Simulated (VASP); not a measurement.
Write the native input for VASP 6.6.1 that does the following.

| Quantity | Value |
| --- | --- |
| Task | single point |
| Functional | LDA |
| Potentials or basis | VASP PAW LDA potentials, release 64 (Zn) |
| Cutoff | 500 eV |
| k mesh | 12 × 12 × 7 |
| Occupations | fermi-dirac, width 0.05 eV |
| Spin | no spin polarisation |
| Dipole correction | no |
| Further INCAR settings | ALGO = Normal; EDIFF = 1e-06; NBANDS = 19 |

The structure of Zn lies in POSCAR:

```
Zn
1.0
    2.7850770257      0.0000000000      0.0000000000
   -1.3925385129      2.4119474558      0.0000000000
    0.0000000000      0.0000000000      4.5118247817
Zn
2
Direct
    0.2733333333      0.6366666667      0.2050000000
    0.7266666667      0.3633333333      0.7950000000
```

One way to write it, as run:

INCAR

```
ALGO     = Normal         # electronic algorithm
EDIFF    = 1E-6           # SCF threshold, eV
ENCUT    = 500            # plane-wave cutoff, eV
GGA      = CA             # functional
GGA_COMPAT= False        
ISIF     = 2              # what is computed and relaxed
ISMEAR   = -1             # smearing method
LASPH    = True           # aspherical terms in the spheres
LCHARG   = True           # write CHGCAR
LELF     = True           # ELF
LREAL    = False          # projectors in reciprocal space
LVHAR    = True         
LWAVE    = False          # write WAVECAR
NBANDS   = 19             # bands
NELM     = 120            # most SCF steps
PREC     = Accurate       # precision mode
SIGMA    = 0.05           # smearing width, eV
```

KPOINTS

```
k-points
0
Gamma
  12 12 7
```

Potentials or basis: VASP PAW LDA potentials, release 64 (Zn).

Launch:

```sh
$ cat potpaw_LDA.64/Zn/POTCAR > POTCAR
$ mpirun -np 1 vasp_std > vasp.out
```

It gave:

```
Pressure               : -1.1 GPa
Largest force          : 1.942 eV/Å
Band gap on the k mesh : zero (bands 12 and 13 overlap by 3.13 eV)
```

Caveat: the stress differs along the axes, from -3 to 3 GPa; forces of over 1 eV/Å act on the atoms, so gaps and moduli don't describe the material at rest.

Wall time 82 s on 1 thread of Intel Xeon 8481C, on a shared host, peak memory 0.22 GiB.
